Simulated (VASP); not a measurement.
# Ti2Cl (P6_3/mmc) in VASP: notebook

Runs on Ti2Cl. Level: PBE. Tasks: single point.

All numbers are computed with VASP 6.6.1; they aren't measurements. Logs are shortened: lines on timing, memory, paths and dates and some standing lists are left out, and cuts for length are marked.

### Step 1. The cell of the first run

The structure is hexagonal, space group P6_3/mmc (No. 194). Conventional cell: a = 3.153 Å, b = 3.153 Å, c = 11.617 Å, α = 90.00°, β = 90.00°, γ = 120.00°. Ti (site symmetry 3m) has 3 Cl at 2.62 Å and 9 Ti at 2.73 to 3.15 Å within 3.5 Å. Within 3.5 Å of Cl (site symmetry -6m2) lie 6 Ti at 2.62 Å and 6 Cl at 3.15 Å.

### Step 2. Single point, PBE

INCAR reads:

```
SYSTEM = Ti2Cl
PREC = Accurate ; ENCUT = 520
EDIFF = 1E-6 ; ISMEAR = 0
SIGMA = 0.1 ; LREAL = .False.
LASPH = .True. ; NELM = 100
ALGO = Normal ; ISIF = 2
LWAVE = .False. ; LCHARG = .False.
GGA = PE ; NBANDS = 40
```

KPOINTS reads:

```
regular mesh
0
Gamma
  12 12 4
  0 0 0
```

POSCAR reads:

```
Ti2Cl
1.0
    3.1525897765      0.0000000000      0.0000000000
   -1.5762948882      2.7302228342      0.0000000000
    0.0000000000      0.0000000000     11.6165571061
Ti Cl
4 2
Direct
    0.3333333333      0.6666666667      0.4123785850
    0.3333333333      0.6666666667      0.0876214150
    0.6666666667      0.3333333333      0.9123785850
    0.6666666667      0.3333333333      0.5876214150
    0.0000000000      0.0000000000      0.2500000000
    0.0000000000      0.0000000000      0.7500000000
```

Potentials or basis: VASP PAW PBE potentials, release 64 (Ti_sv, Cl).

Run with:

```
> cat potpaw_PBE.64/Ti_sv/POTCAR potpaw_PBE.64/Cl/POTCAR > POTCAR
> mpirun -np 1 vasp_std > vasp.out
```

OUTCAR:

```text
SYSTEM = Ti2Cl
   PREC = Accurate
   ENCUT = 520
   EDIFF = 1E-6
   ISMEAR = 0
   LREAL = .False.
   LASPH = .True.
   NELM = 100
   ISIF = 2
   GGA = PE

 ion  position               nearest neighbor table
   1  0.333  0.667  0.412-   5 2.62   5 2.62   5 2.62   4 2.73   4 2.73   4 2.73
   2  0.333  0.667  0.088-   5 2.62   5 2.62   5 2.62   3 2.73   3 2.73   3 2.73
   3  0.667  0.333  0.912-   6 2.62   6 2.62   6 2.62   2 2.73   2 2.73   2 2.73
   4  0.667  0.333  0.588-   6 2.62   6 2.62   6 2.62   1 2.73   1 2.73   1 2.73
   5  0.000  0.000  0.250-   1 2.62   2 2.62   1 2.62   2 2.62   1 2.62   2 2.62
   6  0.000  0.000  0.750-   3 2.62   4 2.62   3 2.62   4 2.62   3 2.62   4 2.62

  LATTYP: Found a hexagonal cell.
 ALAT       =     3.1525897765
 C/A-ratio  =     3.6847664713

  Lattice vectors:

 A1 = (   3.1525897765,   0.0000000000,   0.0000000000)
 A2 = (  -1.5762948882,   2.7302228342,   0.0000000000)
 A3 = (   0.0000000000,   0.0000000000,  11.6165571061)

Analysis of symmetry for initial positions (statically):
=====================================================================
 Subroutine PRICEL returns:
 Original cell was already a primitive cell.

 Routine SETGRP: Setting up the symmetry group for a
 hexagonal supercell.

 Subroutine GETGRP returns: Found 24 space group operations
 (whereof 12 operations were pure point group operations)
 out of a pool of 24 trial point group operations.

The static configuration has the point symmetry D_3d.
 The point group associated with its full space group is D_6h.

Analysis of symmetry for dynamics (positions and initial velocities):
=====================================================================
 Subroutine PRICEL returns:
 Original cell was already a primitive cell.

 Routine SETGRP: Setting up the symmetry group for a
 hexagonal supercell.

 Subroutine GETGRP returns: Found 24 space group operations
 (whereof 12 operations were pure point group operations)
 out of a pool of 24 trial point group operations.

The dynamic configuration has the point symmetry D_3d.
 The point group associated with its full space group is D_6h.

 Subroutine INISYM returns: Found 24 space group operations
 (whereof 12 operations are pure point group operations),
 and found     1 'primitive' translations

----------------------------------------------------------------------------------------

                                     Primitive cell

  volume of cell :      99.9869

  direct lattice vectors                    reciprocal lattice vectors
     3.152589777  0.000000000  0.000000000     0.317199531  0.183135235  0.000000000
    -1.576294888  2.730222834  0.000000000     0.000000000  0.366270470  0.000000000
     0.000000000  0.000000000 11.616557106     0.000000000  0.000000000  0.086084026

  length of vectors
     3.152589777  3.152589777 11.616557106     0.366270470  0.366270470  0.086084026

  position of ions in fractional coordinates (direct lattice)
     0.333333333  0.666666667  0.412378585
     0.333333333  0.666666667  0.087621415
     0.666666667  0.333333333  0.912378585
     0.666666667  0.333333333  0.587621415
     0.000000000  0.000000000  0.250000000
     0.000000000  0.000000000  0.750000000

  ion indices of the primitive-cell ions
   primitive index   ion index
                 1           1
                 2           2
                 3           3
                 4           4
                 5           5
                 6           6

----------------------------------------------------------------------------------------

 KPOINTS: regular mesh

Automatic generation of k-mesh.
 Grid dimensions read from file:
 generate k-points for:   12   12    4

 Generating k-lattice:

  Cartesian coordinates                     Fractional coordinates (reciprocal lattice)
     0.026433294  0.015261270  0.000000000     0.083333333  0.000000000  0.000000000
     0.000000000  0.030522539  0.000000000     0.000000000  0.083333333  0.000000000
     0.000000000  0.000000000  0.021521006     0.000000000  0.000000000  0.250000000

  Length of vectors
     0.030522539  0.030522539  0.021521006

  Shift w.r.t. Gamma in fractional coordinates (k-lattice)
     0.000000000  0.000000000  0.000000000

 Subroutine IBZKPT returns following result:
 ===========================================

 Found     57 irreducible k-points:

 Following reciprocal coordinates:
            Coordinates               Weight
  0.000000  0.000000  0.000000      1.000000
  0.083333  0.000000  0.000000      6.000000
  0.166667  0.000000  0.000000      6.000000
  0.250000  0.000000  0.000000      6.000000
  0.333333  0.000000  0.000000      6.000000
  0.416667  0.000000  0.000000      6.000000
[... 16 lines left out ...]
  0.250000  0.000000  0.250000     12.000000
  0.333333  0.000000  0.250000     12.000000
 [... further k-points ...]
   k-points           NKPTS =     57   k-points in BZ     NKDIM =     57   number of bands    NBANDS=     40
   number of dos      NEDOS =    301   number of ions     NIONS =      6
   total plane-waves  NPLWV =  51840
   dimension x,y,z NGX =    24 NGY =   24 NGZ =   90
   dimension x,y,z NGXF=    48 NGYF=   48 NGZF=  180
   ions per type =               4   2
   NGX,Y,Z   is equivalent  to a cutoff of  12.66, 12.66, 12.88 a.u.
   NGXF,Y,Z  is equivalent  to a cutoff of  25.31, 25.31, 25.76 a.u.
 SYSTEM =  Ti2Cl
   PREC   = accura    normal or accurate (medium, high low for compatibility)
   ISTART =      0    job   : 0-new  1-cont  2-samecut
   ICHARG =      2    charge: 1-file 2-atom 10-const
   ISPIN  =      1    spin polarized calculation?
   LNONCOLLINEAR =      F non collinear calculations
   LSORBIT =      F    spin-orbit coupling
   LASPH  =      T    aspherical Exc in radial PAW
   ENCUT  =  520.0 eV  38.22 Ry    6.18 a.u.   5.86  5.86 21.60*2*pi/ulx,y,z
   NELM   =    100;   NELMIN=  2; NELMDL= -5     # of ELM steps
   EDIFF  = 0.1E-05   stopping-criterion for ELM
   LREAL  =      F    real-space projection
   EDIFFG = 0.1E-04   stopping-criterion for IOM
   NSW    =      0    number of steps for IOM
   IBRION =     -1    ionic relax: 0-MD 1-quasi-New 2-CG
   NFREE  =      0    steps in history (QN), initial steepest desc. (CG)
   ISIF   =      2    stress and relaxation
   ISYM   =      2    0-nonsym 1-usesym 2-fastsym
   POTIM  = 0.5000    time-step for ionic-motion
   TEBEG  =    0.0;   TEEND  =   0.0 temperature during run
   PSTRESS=    0.0 pullay stress
   NELECT =      62.0000    total number of electrons
   NUPDOWN=      -1.0000    fix difference up-down
   EMIN   =  10.00;   EMAX   =-10.00  energy-range for DOS
   EFERMI =   0.00;   METHOD = LEGACY
   ISMEAR =     0;   SIGMA  =   0.10  broadening in eV -4-tet -1-fermi 0-gaus
   EFERMI_NEDOS =   21; number of points for ismear=-14 and -15
   IALGO  =     38    algorithm
   IMIX   =      4    mixing-type and parameters
     AMIX     =   0.40;   BMIX     =  1.00
     AMIX_MAG =   1.60;   BMIX_MAG =  1.00
  volume/ion in A,a.u.               =      16.66       112.46
  Fermi-wavevector in a.u.,A,eV,Ry     =   1.396018  2.638092 26.515941  1.948867
  Thomas-Fermi vector in A             =   2.519413
   LORBIT       =      0    0 simple, 1 ext, 2 COOP (PROOUT), +10 PAW based schemes
   GGA     = PE    functional components
   LHFCALC =     F    Hartree Fock is set to
   AEXX    =    0.0000 exact exchange contribution
   IVDW    =     0    specifies the selected vdW correction
   LEPSILON=     F    determine dielectric tensor
   LRPA    =     F    only Hartree local field effects (RPA)
 non-spin polarized calculation
 Gauss-broadening in eV      SIGMA  =   0.10
  energy-cutoff  :      520.00
  volume of cell :       99.99
 maximum number of plane-waves:      2710
 NGX is ok and might be reduce to    24

 number of electron      62.0000019 magnetization

 Free energy of the ion-electron system (eV)
  ---------------------------------------------------
  ext. energy  EPLUGINS =         0.00000000
  ---------------------------------------------------
  free energy    TOTEN  =       -37.99468781 eV

  energy without entropy =      -37.95001830  energy(sigma->0) =      -37.97235305

 E-fermi :   9.2144     XC(G=0): -11.3238

 val. band max:        9.1941812877   @ k =   0.0000   0.0000   0.2500
 cond. band min:       9.2166223254   @ k =   0.0833   0.0000   0.5000
 fundamental gap:      0.0224410377
 Fermi energy:         9.2144165139

 k-point     1 :       0.0000    0.0000    0.0000
  band No.  band energies     occupation
      1     -48.0622      2.00000
      2     -48.0612      2.00000
      3     -47.9435      2.00000
      4     -47.9424      2.00000
      5     -24.6081      2.00000
      6     -24.5794      2.00000
[... 32 lines left out ...]
     39      10.5206      0.00000
     40      10.5206      0.00000

 k-point     2 :       0.0833    0.0000    0.0000
  band No.  band energies     occupation
      1     -48.0583      2.00000
      2     -48.0573      2.00000
      3     -47.9432      2.00000
      4     -47.9421      2.00000
      5     -24.6011      2.00000
      6     -24.5736      2.00000
[... 32 lines left out ...]
     39      10.4749      0.00000
     40      10.6281      0.00000

 k-point     3 :       0.1667    0.0000    0.0000
  band No.  band energies     occupation
      1     -48.0475      2.00000
      2     -48.0465      2.00000
      3     -47.9427      2.00000
      4     -47.9417      2.00000
      5     -24.5827      2.00000
      6     -24.5583      2.00000
[... 32 lines left out ...]
     39      10.4371      0.00000
     40      10.4891      0.00000

 k-point     4 :       0.2500    0.0000    0.0000
  band No.  band energies     occupation
      1     -48.0316      2.00000
      2     -48.0306      2.00000
      3     -47.9431      2.00000
      4     -47.9422      2.00000
      5     -24.5599      2.00000
      6     -24.5400      2.00000
[... 32 lines left out ...]
     39      10.3569      0.00000
     40      10.4962      0.00000
[... 772 lines left out ...]
     39      10.4183      0.00000
     40      10.4312      0.00000

 k-point    23 :       0.2500    0.0000    0.2500
  band No.  band energies     occupation
      1     -48.0315      2.00000
      2     -48.0308      2.00000
      3     -47.9430      2.00000
      4     -47.9423      2.00000
      5     -24.5572      2.00000
      6     -24.5431      2.00000
[... 32 lines left out ...]
     39      10.3072      0.00000
     40      10.3340      0.00000

 k-point    24 :       0.3333    0.0000    0.2500
  band No.  band energies     occupation
      1     -48.0137      2.00000
      2     -48.0131      2.00000
      3     -47.9453      2.00000
      4     -47.9446      2.00000
      5     -24.5404      2.00000
      6     -24.5293      2.00000
[... 32 lines left out ...]
     39      10.6200      0.00000
     40      10.7939      0.00000

 [... further k-points ...]

------------------------ aborting loop because EDIFF is reached ----------------------------------------

  FORCE on cell =-STRESS in cart. coord.  units (eV):
  Direction    XX          YY          ZZ          XY          YZ          ZX
  --------------------------------------------------------------------------------------
  -------------------------------------------------------------------------------------
  Total       -0.0202070     -0.0202070      0.0934536     -0.0000000      0.0000000      0.0000000
  in kB       -0.3237943     -0.3237943      1.4974885     -0.0000000      0.0000000      0.0000000
  external PRESSURE =       0.2833000 kB  Pullay stress =       0.0000000 kB

 VOLUME and BASIS-vectors are now :
 -----------------------------------------------------------------------------
  energy-cutoff  :      520.00
  volume of cell :       99.99
      direct lattice vectors                 reciprocal lattice vectors
     3.152589777  0.000000000  0.000000000     0.317199531  0.183135235  0.000000000
    -1.576294888  2.730222834  0.000000000     0.000000000  0.366270470  0.000000000
     0.000000000  0.000000000 11.616557106     0.000000000  0.000000000  0.086084026

 POSITION                                       TOTAL-FORCE (eV/Angst)
 -----------------------------------------------------------------------------------
     -0.00000      1.82015      4.79042         0.000000     -0.000000      0.038173
     -0.00000      1.82015      1.01786        -0.000000      0.000000     -0.038173
      1.57629      0.91007     10.59870        -0.000000     -0.000000      0.038173
      1.57629      0.91007      6.82614        -0.000000      0.000000     -0.038173
      0.00000      0.00000      2.90414         0.000000      0.000000      0.000000
      0.00000      0.00000      8.71242         0.000000      0.000000      0.000000
 -----------------------------------------------------------------------------------
    total drift:                                0.000000      0.000000     -0.000000

  FREE ENERGIE OF THE ION-ELECTRON SYSTEM (eV)
  ---------------------------------------------------
  free  energy   TOTEN  =       -37.9946878072 eV

  energy  without entropy=      -37.9500182958  energy(sigma->0) =      -37.97235305
```

Run time: 5.5 min. Hardware: 1 thread of Intel Xeon 8259CL, shared host; peak memory 0.32 GiB.

What came out:

```yaml
Free_energy: -37.9947 eV
Pressure: 0.0 GPa
Largest_force: 0.038 eV/Å
Band_gap_on_the_k_mesh: zero (bands 31 and 32 overlap by 0.84 eV)
```

Forces in eV/Å, atoms in the order of the input:
```
Ti   0.000  0.000  0.038
Ti   0.000  0.000 -0.038
Ti   0.000  0.000  0.038
Ti   0.000  0.000 -0.038
Cl   0.000  0.000  0.000
Cl   0.000  0.000  0.000
```

### Step 3. Single point, PBE, collinear spin

This run uses another cell than the first one, of 16.47 Å³/atom.

INCAR reads:

```
SYSTEM = Ti2Cl
PREC     = Accurate       ! precision mode
ENCUT    = 520            ! plane-wave cutoff, eV
EDIFF    = 1E-7           ! SCF threshold, eV
ISMEAR   = 0              ! smearing method
SIGMA    = 0.2            ! smearing width, eV
LREAL    = .FALSE.        ! projectors in reciprocal space
LASPH    = .TRUE.         ! aspherical terms in the spheres
NELM     = 150            ! most SCF steps
ALGO     = Normal         ! electronic algorithm
ISIF     = 2              ! what is computed and relaxed
LWAVE    = .FALSE.        ! write WAVECAR
LCHARG   = .FALSE.        ! write CHGCAR
ISPIN    = 2              ! spin polarisation
MAGMOM   = 1 1 1 1 0 0    ! initial moments
LORBIT   = 11             ! projections on sites
LMAXMIX  = 4              ! l up to which the mixer works
GGA      = PE             ! functional
NBANDS   = 44             ! bands
```

KPOINTS reads:

```
Automatic mesh
0
G
  6 6 2
  0 0 0
```

POSCAR reads:

```
Ti2Cl
1.0
    3.1334848417      0.0000000000      0.0000000000
   -1.5667424208      2.7136774753      0.0000000000
    0.0000000000      0.0000000000     11.6213974588
Ti Cl
4 2
Direct
    0.3333333333      0.6666666667      0.4107271824
    0.3333333333      0.6666666667      0.0892728176
    0.6666666667      0.3333333333      0.9107271824
    0.6666666667      0.3333333333      0.5892728176
    0.0000000000      0.0000000000      0.2500000000
    0.0000000000      0.0000000000      0.7500000000
```

Potentials or basis: VASP PAW PBE potentials, release 64 (Ti_sv, Cl).

Run with:

```
> cat potpaw_PBE.64/Ti_sv/POTCAR potpaw_PBE.64/Cl/POTCAR > POTCAR
> mpirun -np 1 vasp_std > vasp.out
```

Wall time 4.8 min (1 thread of Intel Xeon 8259CL, shared host); peak memory 0.29 GiB.

The run converged. Its results:

```
Free energy                                           : -38.0800 eV
Pressure                                              : 0.6 GPa
Largest force                                         : 0.088 eV/Å
Band gap on the k mesh                                : zero (filled and empty bands overlap)
Net moment                                            : 0.00 μB per cell
Valence electrons inside the program's atomic spheres : Ti 10.24; Cl 5.13
```

Forces on the atoms (eV/Å):
```
Ti   0.000  0.000  0.088
Ti   0.000  0.000 -0.088
Ti   0.000  0.000  0.088
Ti   0.000  0.000 -0.088
Cl   0.000  0.000  0.000
Cl   0.000  0.000  0.000
```

Levels at points of the mesh, in eV from the Fermi level:
Spin up:
| k point | band 28 | band 29 | band 30 | band 31 | band 32 | band 33 | band 34 | band 35 |
| --- | --- | --- | --- | --- | --- | --- | --- | --- |
| (0.00, 0.00, 0.00) | -1.57 | -0.06 | -0.06 | 0.05 | 0.05 | 0.15 | 0.15 | 0.31 |
| (0.50, 0.00, 0.00) | -1.55 | -1.31 | -1.13 | -0.17 | 0.01 | 0.57 | 0.78 | 1.34 |
| (0.00, 0.00, 0.50) | -1.92 | -0.03 | -0.03 | -0.03 | -0.03 | 0.43 | 0.43 | 0.43 |
| (0.50, 0.00, 0.50) | -1.75 | -1.20 | -1.20 | 0.17 | 0.17 | 0.30 | 0.30 | 1.54 |
Spin down:
| k point | band 29 | band 30 | band 31 | band 32 | band 33 | band 34 |
| --- | --- | --- | --- | --- | --- | --- |
| (0.00, 0.00, 0.00) | -0.06 | -0.06 | 0.05 | 0.05 | 0.15 | 0.15 |
| (0.50, 0.00, 0.00) | -1.31 | -1.13 | -0.17 | 0.01 | 0.57 | 0.78 |
| (0.00, 0.00, 0.50) | -0.03 | -0.03 | -0.03 | -0.03 | 0.43 | 0.43 |
| (0.50, 0.00, 0.50) | -1.20 | -1.20 | 0.17 | 0.17 | 0.30 | 0.30 |

Caveat: the k points lie up to 0.39 Å⁻¹ apart, too coarse for converged energies and pressures of a metal.

The gap in the log of VASP goes by the Fermi energy; the results here count the filled bands.